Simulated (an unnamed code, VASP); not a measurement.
**One calculation of GeSO, two programs**

```
CELL_PARAMETERS angstrom
3.17141 0.00000 0.00000
-1.58571 2.74652 0.00000
0.00000 0.00000 32.00000
ATOMIC_POSITIONS crystal
Ge 0.00000 0.00000 0.50524
O 0.33333 0.66667 0.53439
S 0.66667 0.33333 0.46038
```

Alike in both runs: functional PBE; dispersion D3(BJ); k mesh 9 × 9 × 1; occupations gaussian, width 0.1 eV; no spin polarisation.

The unnamed code relaxed the structure, and its values are those at the end. VASP's run is a single point on that final structure, the one shown.

|  | VASP | unnamed code |
| --- | --- | --- |
| version | VASP 6.6.1 | unnamed code |
| potentials or method | VASP PAW PBE potentials, release 64 (Ge_d, O, S) | scalar-relativistic, plane waves, PAW |
| plane-wave cutoff (eV) | 520 | 420 |
| valence electrons in the cell | 26 | 26 |

|  | VASP | unnamed code | unnamed code less VASP |
| --- | --- | --- | --- |
| gap on the k mesh at the Fermi level (eV) | 0.57 | 0.58 | +0.015 |
| least direct gap on the mesh (eV) | 0.57 | 0.58 | +0.015 |
| rms of the force components (eV/Å) | 0.020 | 0.004 | -0.0160 |
